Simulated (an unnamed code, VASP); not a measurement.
## EuS in VASP and in the unnamed code

File POSCAR:

```
EuS
1.0
    0.0000000000      2.9785000000      2.9785000000
    2.9785000000      0.0000000000      2.9785000000
    2.9785000000      2.9785000000      0.0000000000
Eu S
1 1
Direct
    0.0000000000      0.0000000000      0.0000000000
    0.5000000000      0.5000000000      0.5000000000
```

The input INCAR.step1:

```
ALGO = Normal ; EDIFF = 1E-5
EDIFFG = -0.005 ; ENCUT = 800
GGA = PE ; GGA_COMPAT = F
IBRION = 2 ; ISIF = 3
ISMEAR = -1 ; ISPIN = 2
LASPH = T ; LCHARG = F
LMAXMIX = 6 ; LREAL = F
LWAVE = T ; MAGMOM = 9.1 0
NELM = 200 ; NELMIN = 4
NSW = 100 ; PREC = Accurate
SIGMA = 0.1
```

The input INCAR.step2:

```
ALGO = Normal ; BPARAM = 11.95
CPARAM = 0.0093 ; EDIFF = 1E-7
EDIFFG = -0.01 ; ENCUT = 800
GGA_COMPAT = F ; IBRION = 2
ISIF = 3 ; ISMEAR = -1
ISPIN = 2 ; ISTART = 1
IVDW_NL = 2 ; LASPH = T
LCHARG = F ; LMAXMIX = 6
LMIXTAU = T ; LORBIT = 11
LREAL = F ; LUSE_VDW = T
LWAVE = F ; MAGMOM = 9.1 0
METAGGA = R2SCAN ; NELM = 200
NELMIN = 4 ; NSW = 80
PREC = Accurate ; SIGMA = 0.1
```

Contents of KPOINTS:

```
k-points
0
Gamma
  9 9 9
```

Input for the unnamed code:

```yaml
crystal:
  lattice:
    - [0.0, 2.9785, 2.9785]
    - [2.9785, 0.0, 2.9785]
    - [2.9785, 2.9785, 0.0]
  atoms:
    - { symbol: Eu, position: [0.0, 0.0, 0.0] }
    - { symbol: S, position: [0.5, 0.5, 0.5] }
basis:
  ecutwfc: 571.4391111657479
kpoints:
  mp_grid:
    grid: [9, 9, 9]
hamiltonian:
  xc: r2scan
  dispersion: rvv10
magnetization:
  spin_polarized: true
  per_species:
    Eu: 9.1
scf:
  convergence:
    dr2_threshold: 1.0e-09
  occupations:
    method: fermi_dirac
relax:
  f_tol: 0.01
  cell: {}
```

Alike in both runs: task relaxation of cell and atoms; functional r2SCAN; dispersion rVV10; k mesh 9 × 9 × 9; collinear spin.

|  | VASP | unnamed code |
| --- | --- | --- |
| version | VASP 6.6.1 | unnamed code |
| potentials or method | VASP PAW PBE potentials, release 64 (Eu, S), cutoff 800 eV | plane waves, PAW |
| occupations | fermi-dirac, width 0.1 eV | fermi-dirac |
| valence electrons in the cell | 23 | 23 |

VASP gave:

```
net moment per atom (μB)                                                      : 3.48
size of the moment on the site where the two differ most (μB)                 : 6.50
relaxed volume (Å³/atom)                                                      : 24.66
relaxed length of the cell vector where the two differ most in proportion (Å) : 4.116
```

**Question.** What did the unnamed code give for the same quantities?

**Answer.** net moment per atom (μB): 3.48; size of the moment on the site where the two differ most (μB): 6.76; relaxed volume (Å³/atom): 24.79; relaxed length of the cell vector where the two differ most in proportion (Å): 4.124.

VASP's potentials were made for PBE, not for r2SCAN. Site moments also hang on the region over which each program counts them. The unnamed code's warnings: given moment on shells, stress scf threshold loose.

Spin-orbit coupling is off throughout.
